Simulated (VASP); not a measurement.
# Ni2F (P4/nmm) in VASP: notebook

Runs on Ni2F. Level: PBE. Tasks: single point, relaxation of cell and atoms.

Program: VASP 6.6.1. These are calculated values, not measurements. Logs are shortened: lines on timing, memory, paths and dates and some standing lists are left out, and cuts for length are marked.

### Step 1. The cell of the first run

Symmetry: P4/nmm, No. 129, tetragonal system. Conventional cell: a = 3.316 Å, b = 3.316 Å, c = 5.059 Å, α = 90.00°, β = 90.00°, γ = 90.00°. Within 2.8 Å of Ni (site symmetry -4m2) lie 8 Ni at 2.15 to 2.34 Å and 4 F at 2.25 Å. Within 2.9 Å of Ni (site symmetry 4mm) lie 4 Ni at 2.15 Å and 6 F at 2.18 to 2.88 Å. Within 2.9 Å of F (site symmetry 4mm) lie 10 Ni at 2.18 to 2.88 Å.

### Step 2. Single point, PBE, collinear spin, ferromagnetic start

File INCAR:

```
PREC = Accurate ; ENCUT = 700
EDIFF = 1E-6 ; ISMEAR = 0
SIGMA = 0.1 ; LREAL = F
LASPH = T ; NELM = 200
ALGO = Normal ; ISIF = 2
LWAVE = F ; LCHARG = F
ISPIN = 2 ; MAGMOM = 2 2 2 2 0 0
LORBIT = 11 ; LMAXMIX = 4
GGA = PE ; NBANDS = 56
GGA_COMPAT = F
```

File KPOINTS:

```
regular mesh
0
Gamma
  6 6 4
```

File POSCAR:

```
Ni2F
1.0
    3.3158054196      0.0000000000      0.0000000000
    0.0000000000      3.3158054196      0.0000000000
    0.0000000000      0.0000000000      5.0592612252
Ni F
4 2
Direct
    0.0000000000      0.0000000000      0.0000000000
    0.5000000000      0.5000000000      0.0000000000
    0.0000000000      0.5000000000      0.2700000000
    0.5000000000      0.0000000000      0.7300000000
    0.0000000000      0.5000000000      0.7000000000
    0.5000000000      0.0000000000      0.3000000000
```

Potentials or basis: VASP PAW PBE potentials, release 64 (Ni_sv_GW, F).

Launch:

```bash
$ cat potpaw_PBE.64/Ni_sv_GW/POTCAR potpaw_PBE.64/F/POTCAR > POTCAR
$ mpirun -np 1 vasp_std > vasp.out
```

OUTCAR:

```text
PREC = Accurate
   ENCUT = 700
   EDIFF = 1E-6
   ISMEAR = 0
   LREAL = F
   LASPH = T
   NELM = 200
   ISIF = 2
   ISPIN = 2
   LORBIT = 11
   GGA = PE

 ion  position               nearest neighbor table
   1  0.000  0.000  0.000-   3 2.15   4 2.15   3 2.15   4 2.15   5 2.25   5 2.25   6 2.25   6 2.25
                             2 2.34   2 2.34   2 2.34   2 2.34
   2  0.500  0.500  0.000-   3 2.15   4 2.15   4 2.15   3 2.15   5 2.25   6 2.25   6 2.25   5 2.25
                             1 2.34   1 2.34   1 2.34   1 2.34
   3  0.000  0.500  0.270-   1 2.15   2 2.15   1 2.15   2 2.15   5 2.18
   4  0.500  0.000  0.730-   1 2.15   2 2.15   2 2.15   1 2.15   6 2.18
   5  0.000  0.500  0.700-   3 2.18   2 2.25   1 2.25   1 2.25   2 2.25
   6  0.500  0.000  0.300-   4 2.18   2 2.25   1 2.25   2 2.25   1 2.25

  LATTYP: Found a simple tetragonal cell.
 ALAT       =     3.3158054196
 C/A-ratio  =     1.5258016032

  Lattice vectors:

 A1 = (   3.3158054196,   0.0000000000,   0.0000000000)
 A2 = (   0.0000000000,   3.3158054196,   0.0000000000)
 A3 = (   0.0000000000,   0.0000000000,   5.0592612252)

Analysis of symmetry for initial positions (statically):
=====================================================================
 Subroutine PRICEL returns:
 Original cell was already a primitive cell.

 Routine SETGRP: Setting up the symmetry group for a
 simple tetragonal supercell.

 Subroutine GETGRP returns: Found 16 space group operations
 (whereof  8 operations were pure point group operations)
 out of a pool of 16 trial point group operations.

The static configuration has the point symmetry D_2d.
 The point group associated with its full space group is D_4h.

Analysis of symmetry for dynamics (positions and initial velocities):
=====================================================================
 Subroutine PRICEL returns:
 Original cell was already a primitive cell.

 Routine SETGRP: Setting up the symmetry group for a
 simple tetragonal supercell.

 Subroutine GETGRP returns: Found 16 space group operations
 (whereof  8 operations were pure point group operations)
 out of a pool of 16 trial point group operations.

The dynamic configuration has the point symmetry D_2d.
 The point group associated with its full space group is D_4h.

Analysis of structural, dynamic, and magnetic symmetry:
=====================================================================
 Subroutine PRICEL returns:
 Original cell was already a primitive cell.

 Routine SETGRP: Setting up the symmetry group for a
 simple tetragonal supercell.

 Subroutine GETGRP returns: Found 16 space group operations
 (whereof  8 operations were pure point group operations)
 out of a pool of 16 trial point group operations.

The overall configuration has the point symmetry D_2d.
 The point group associated with its full space group is D_4h.

 Subroutine INISYM returns: Found 16 space group operations
 (whereof  8 operations are pure point group operations),
 and found     1 'primitive' translations

----------------------------------------------------------------------------------------

                                     Primitive cell

  volume of cell :      55.6244

  direct lattice vectors                    reciprocal lattice vectors
     3.315805420  0.000000000  0.000000000     0.301585851  0.000000000  0.000000000
     0.000000000  3.315805420  0.000000000     0.000000000  0.301585851  0.000000000
     0.000000000  0.000000000  5.059261225     0.000000000  0.000000000  0.197657317

  length of vectors
     3.315805420  3.315805420  5.059261225     0.301585851  0.301585851  0.197657317

  position of ions in fractional coordinates (direct lattice)
     0.000000000  0.000000000  0.000000000
     0.500000000  0.500000000  0.000000000
     0.000000000  0.500000000  0.270000000
     0.500000000  0.000000000  0.730000000
     0.000000000  0.500000000  0.700000000
     0.500000000  0.000000000  0.300000000

  ion indices of the primitive-cell ions
   primitive index   ion index
                 1           1
                 2           2
                 3           3
                 4           4
                 5           5
                 6           6

----------------------------------------------------------------------------------------

 KPOINTS: regular mesh

Automatic generation of k-mesh.
 Grid dimensions read from file:
 generate k-points for:    6    6    4

 Generating k-lattice:

  Cartesian coordinates                     Fractional coordinates (reciprocal lattice)
     0.050264309  0.000000000  0.000000000     0.166666667  0.000000000  0.000000000
     0.000000000  0.050264309  0.000000000     0.000000000  0.166666667  0.000000000
     0.000000000  0.000000000  0.049414329     0.000000000  0.000000000  0.250000000

  Length of vectors
     0.050264309  0.050264309  0.049414329

  Shift w.r.t. Gamma in fractional coordinates (k-lattice)
     0.000000000  0.000000000  0.000000000

[... 81 lines left out ...]

  energy without entropy =      -26.57337462  energy(sigma->0) =      -26.58622564

 E-fermi :   8.1687     XC(G=0): -13.3795

 val. band max:        8.1648385166   @ k =   0.3333   0.1667   0.5000
 cond. band min:       8.1811997932   @ k =   0.5000   0.3333   0.0000
 fundamental gap:      0.0163612766
 Fermi energy:         8.1686746037

 spin component 1

 k-point     1 :       0.0000    0.0000    0.0000
  band No.  band energies     occupation
      1     -95.9348      1.00000
      2     -95.8736      1.00000
      3     -95.4369      1.00000
      4     -95.4261      1.00000
      5     -56.5124      1.00000
      6     -56.4217      1.00000
[... 47 lines left out ...]
     54      21.8211      0.00000
     55      22.5695      0.00000

 k-point     2 :       0.1667    0.0000    0.0000
  band No.  band energies     occupation
      1     -95.9301      1.00000
      2     -95.8773      1.00000
      3     -95.4369      1.00000
      4     -95.4275      1.00000
      5     -56.5094      1.00000
      6     -56.4206      1.00000
[... 1268 lines left out ...]
 k-point    24 :       0.5000    0.0000    0.5000
  band No.  band energies     occupation
      1     -95.9018      1.00000
      2     -95.9018      1.00000
      3     -95.4341      1.00000
      4     -95.4341      1.00000
      5     -56.4784      1.00000
      6     -56.4784      1.00000
[... 47 lines left out ...]
     54      21.4559      0.00000
     55      23.9111      0.00000

 [... further k-points ...]

 spin component 2

 k-point     1 :       0.0000    0.0000    0.0000
  band No.  band energies     occupation
      1     -94.9184      1.00000
      2     -94.8541      1.00000
      3     -94.4456      1.00000
      4     -94.4335      1.00000
      5     -55.4878      1.00000
      6     -55.4878      1.00000
[... 47 lines left out ...]
     54      22.1270      0.00000
     55      22.8377      0.00000

 k-point     2 :       0.1667    0.0000    0.0000
  band No.  band energies     occupation
      1     -94.9135      1.00000
      2     -94.8580      1.00000
      3     -94.4456      1.00000
      4     -94.4350      1.00000
      5     -55.4767      1.00000
      6     -55.4729      1.00000
[... 1268 lines left out ...]
 k-point    24 :       0.5000    0.0000    0.5000
  band No.  band energies     occupation
      1     -94.8836      1.00000
      2     -94.8836      1.00000
      3     -94.4424      1.00000
      4     -94.4424      1.00000
      5     -55.4210      1.00000
      6     -55.4210      1.00000
[... 47 lines left out ...]
     54      21.6989      0.00000
     55      24.1959      0.00000

 [... further k-points ...]

 [bands above 55 left out]

------------------------ aborting loop because EDIFF is reached ----------------------------------------

  FORCE on cell =-STRESS in cart. coord.  units (eV):
  Direction    XX          YY          ZZ          XY          YZ          ZX
  --------------------------------------------------------------------------------------
  -------------------------------------------------------------------------------------
  Total       21.8573933     21.8573933     22.0452368      0.0000000      0.0000000      0.0000000
  in kB      629.5696311    629.5696311    634.9801829      0.0000000      0.0000000      0.0000000
  external PRESSURE =     631.3731484 kB  Pullay stress =       0.0000000 kB

 VOLUME and BASIS-vectors are now :
 -----------------------------------------------------------------------------
  energy-cutoff  :      700.00
  volume of cell :       55.62
      direct lattice vectors                 reciprocal lattice vectors
     3.315805420  0.000000000  0.000000000     0.301585851  0.000000000  0.000000000
     0.000000000  3.315805420  0.000000000     0.000000000  0.301585851  0.000000000
     0.000000000  0.000000000  5.059261225     0.000000000  0.000000000  0.197657317

 POSITION                                       TOTAL-FORCE (eV/Angst)
 -----------------------------------------------------------------------------------
      0.00000      0.00000      0.00000         0.000000     -0.000000      0.000000
      1.65790      1.65790      0.00000         0.000000      0.000000      0.000000
      0.00000      1.65790      1.36600         0.000000      0.000000      4.059008
      1.65790      0.00000      3.69326        -0.000000      0.000000     -4.059008
      0.00000      1.65790      3.54148         0.000000      0.000000     -3.250035
      1.65790      0.00000      1.51778        -0.000000      0.000000      3.250035
 -----------------------------------------------------------------------------------
    total drift:                                0.000000      0.000000     -0.000000

  FREE ENERGIE OF THE ION-ELECTRON SYSTEM (eV)
  ---------------------------------------------------
  free  energy   TOTEN  =       -26.5990766698 eV

  energy  without entropy=      -26.5733746168  energy(sigma->0) =      -26.58622564

 total charge

# of ion       s       p       d       f       tot
--------------------------------------------------
    1        2.291   6.337   7.946   0.014  16.588
    2        2.291   6.337   7.946   0.014  16.588
    3        2.242   6.228   7.994   0.009  16.473
    4        2.242   6.228   7.994   0.009  16.473
    5        1.767   4.296   0.000   0.000   6.063
    6        1.767   4.296   0.000   0.000   6.063
--------------------------------------------------
tot         12.600  33.721  31.881   0.046  78.249

 magnetization (x)

# of ion       s       p       d       f       tot
--------------------------------------------------
    1       -0.004  -0.018   0.825  -0.000   0.803
    2       -0.004  -0.018   0.825  -0.000   0.803
    3       -0.007  -0.001   0.812  -0.000   0.804
    4       -0.007  -0.001   0.812  -0.000   0.804
    5        0.000   0.019   0.000   0.000   0.019
    6        0.000   0.019   0.000   0.000   0.019
--------------------------------------------------
tot         -0.022   0.002   3.273  -0.001   3.252
```

Run time: 15 min. Hardware: 1 thread of AMD EPYC 7R43 (Zen 3), shared host; peak memory 0.33 GiB.

What came out:

```yaml
Free_energy: -26.5991 eV
Pressure: 63.1 GPa
Largest_force: 4.059 eV/Å
Net_moment: 3.23 μB per cell
Site_moments: Ni +0.80; F +0.02 μB
Valence_electrons_inside_the_program's_atomic_spheres: Ni 16.59, 16.47 (each value once); F 6.06
```

Forces in eV/Å, atoms in the order of the input:
```
Ni   0.000  0.000  0.000
Ni   0.000  0.000  0.000
Ni   0.000  0.000  4.059
Ni   0.000  0.000 -4.059
F    0.000  0.000 -3.250
F    0.000  0.000  3.250
```

Levels at points of the mesh, in eV from the Fermi level:
Spin up:
```csv
k point,band 43,band 44,band 45,band 46,band 47,band 48
"(0.00, 0.00, 0.00)",-0.78,-0.69,-0.42,2.21,4.07,7.07
"(0.50, 0.00, 0.00)",-0.78,-0.78,0.47,0.47,4.83,4.83
"(0.50, 0.50, 0.00)",-0.71,-0.71,1.46,1.46,4.42,4.42
"(0.00, 0.00, 0.50)",-0.66,-0.64,-0.42,-0.21,6.89,6.89
"(0.50, 0.00, 0.50)",-0.84,-0.84,-0.07,-0.07,3.46,3.46
"(0.50, 0.50, 0.50)",-0.70,-0.70,1.91,1.91,4.72,4.72
```
Spin down:
| k point | band 38 | band 39 | band 40 | band 41 | band 42 | band 43 | band 44 | band 45 | band 46 | band 47 |
| --- | --- | --- | --- | --- | --- | --- | --- | --- | --- | --- |
| (0.00, 0.00, 0.00) | -0.35 | -0.35 | -0.21 | -0.13 | 0.17 | 0.28 | 0.28 | 0.46 | 2.57 | 4.30 |
| (0.50, 0.00, 0.00) | -0.50 | -0.36 | -0.36 | 0.02 | 0.02 | 0.04 | 0.04 | 0.96 | 0.96 | 5.07 |
| (0.50, 0.50, 0.00) | -1.22 | -0.14 | -0.14 | -0.02 | -0.02 | 0.37 | 0.37 | 1.92 | 1.92 | 4.72 |
| (0.00, 0.00, 0.50) | -0.25 | -0.06 | -0.05 | -0.05 | 0.23 | 0.25 | 0.38 | 0.38 | 0.46 | 7.08 |
| (0.50, 0.00, 0.50) | -0.45 | -0.36 | -0.36 | -0.25 | -0.25 | 0.25 | 0.25 | 0.45 | 0.45 | 3.80 |
| (0.50, 0.50, 0.50) | -1.07 | -0.53 | -0.53 | -0.12 | -0.12 | 0.38 | 0.38 | 2.25 | 2.25 | 5.11 |

Caveat: the cell stands under pressure; forces of over 1 eV/Å act on the atoms, so gaps and moduli don't describe the material at rest.

### Step 3. Relaxation of cell and atoms, PBE, collinear spin, ferromagnetic start

File INCAR:

```
SYSTEM = Ni2F
PREC = Accurate
ENCUT = 600
EDIFF = 1E-6
ISMEAR = 0
SIGMA = 0.1
LREAL = .False.
LASPH = .True.
NELM = 150
ALGO = Normal
ISIF = 3
LWAVE = .False.
LCHARG = .False.
ISPIN = 2
MAGMOM = 0.89 0.89 0.88 0.88 0 0
LORBIT = 11
LMAXMIX = 4
GGA = PE
IBRION = 2
NSW = 90
EDIFFG = -0.04
```

File KPOINTS:

```
regular mesh
0
Gamma
  6 6 4
  0 0 0
```

POSCAR is that of step 2.

Potentials or basis: VASP PAW PBE potentials, release 64 (Ni, F).

Launch:

```bash
$ cat potpaw_PBE.64/Ni/POTCAR potpaw_PBE.64/F/POTCAR > POTCAR
$ mpirun -np 1 vasp_std > vasp.out
```

It took 79 min on 1 thread of Intel Xeon 8259CL, shared host; peak memory 0.24 GiB.

Results (log left out):

```yaml
Free_energy: -27.1476 eV
Relaxed_volume: 11.69 Å³/atom
Relaxed_cell: a = 3.369 Å, b = 3.369 Å, c = 6.176 Å, α = 90.00°, β = 90.00°, γ = 90.00°
Space_group_after_relaxing_to_0.1_Å: P4/nmm (No. 129)
Energy_gained_by_relaxing: 706.0 meV/atom
Ionic_steps: 23
Pressure_after_relaxing: -0.1 GPa
Largest_force_after_relaxing: 0.025 eV/Å
Net_moment: 4.05 μB per cell
Site_moments: Ni +0.84, +1.13 (each value once); F +0.06 μB
Valence_electrons_inside_the_program's_atomic_spheres: Ni 9.27, 8.95 (each value once); F 6.05
```

Forces in eV/Å, atoms in the order of the input:
```
Ni   0.000  0.000  0.000
Ni   0.000  0.000  0.000
Ni   0.000  0.000 -0.018
Ni   0.000  0.000  0.018
F    0.000  0.000 -0.025
F    0.000  0.000  0.025
```

Stress tensor (GPa, compression positive):
```
 0.13  0.00  0.00
 0.00  0.13  0.00
 0.00  0.00 -0.43
```

Step by step:
```tsv
step	energy change (eV)	largest force (eV/Å)	pressure (GPa)	volume (Å³)
1	0.0000	4.0108	63.06	55.62
2	-1.8597	1.3226	-17.20	90.48
3	-3.1367	1.5154	-1.87	72.60
4	-3.1368	1.5315	-1.25	72.23
5	-3.3481	1.3842	-0.75	71.82
6	-3.7483	0.7600	3.34	70.59
7	-3.7541	1.1754	5.81	70.21
8	-3.8464	0.9605	4.72	71.03
9	-3.9913	0.4200	1.81	73.53
10	-3.9964	0.4288	1.23	74.16
11	-4.0381	0.2176	-0.38	74.39
12	-4.0751	0.4507	-2.76	74.81
13	-4.0791	0.4950	-3.57	74.97
14	-4.1211	0.4075	-2.80	73.98
15	-4.2031	0.2286	-0.29	71.02
16	-4.2071	0.2648	0.89	69.85
17	-4.2080	0.2515	0.56	70.21
18	-4.2170	0.2438	0.14	70.27
19	-4.2270	0.2044	-1.01	70.44
20	-4.2320	0.0982	0.34	69.67
21	-4.2320	0.0985	0.39	69.68
22	-4.2345	0.0627	0.15	69.89
23	-4.2361	0.0254	-0.06	70.12
```

Final structure:
```xyz
6
Lattice="3.3694 0.0000 0.0000 0.0000 3.3694 0.0000 0.0000 0.0000 6.1761" Properties=species:S:1:pos:R:3 pbc="T T T"
Ni    0.0000    0.0000    0.0000
Ni    1.6847    1.6847    0.0000
Ni    0.0000    1.6847    1.7079
Ni    1.6847    0.0000    4.4682
F     0.0000    1.6847    3.6821
F     1.6847    0.0000    2.4940
```

Levels at points of the mesh, in eV from the Fermi level:
Spin up:
```tsv
k point	band 25	band 26	band 27	band 28	band 29	band 30	band 31	band 32	band 33	band 34
(0.00, 0.00, 0.00)	-1.21	-0.99	-0.85	-0.80	-0.32	0.89	4.77	6.43	6.43	9.84
(0.50, 0.00, 0.00)	-1.04	-1.04	-0.87	-0.87	-0.15	-0.15	3.87	3.87	8.03	8.03
(0.50, 0.50, 0.00)	-0.97	-0.97	-0.86	-0.86	0.60	0.60	3.71	3.71	4.80	4.80
(0.00, 0.00, 0.50)	-1.03	-1.03	-0.83	-0.80	-0.63	-0.32	6.19	6.19	7.28	7.36
(0.50, 0.00, 0.50)	-1.12	-1.12	-1.04	-1.04	-0.34	-0.34	3.56	3.56	10.31	10.31
(0.50, 0.50, 0.50)	-1.16	-1.16	-0.97	-0.97	0.60	0.60	3.39	3.39	5.33	5.33
```
Spin down:
```tsv
k point	band 21	band 22	band 23	band 24	band 25	band 26	band 27	band 28	band 29	band 30
(0.00, 0.00, 0.00)	-0.55	-0.12	-0.06	-0.06	-0.01	0.06	0.06	0.19	0.76	1.17
(0.50, 0.00, 0.00)	-0.50	-0.50	-0.37	-0.37	-0.13	-0.13	0.24	0.24	0.71	0.71
(0.50, 0.50, 0.00)	-0.42	-0.42	-0.31	-0.31	0.16	0.16	0.35	0.35	1.00	1.00
(0.00, 0.00, 0.50)	-0.51	-0.33	-0.06	-0.06	-0.01	0.11	0.23	0.32	0.32	0.76
(0.50, 0.00, 0.50)	-0.53	-0.53	-0.24	-0.24	-0.18	-0.18	0.16	0.16	0.60	0.60
(0.50, 0.50, 0.50)	-0.48	-0.48	-0.41	-0.41	0.05	0.05	0.16	0.16	0.92	0.92
```

Caveat: the volume moved by over 15 % at a fixed basis, so the end points are rough.
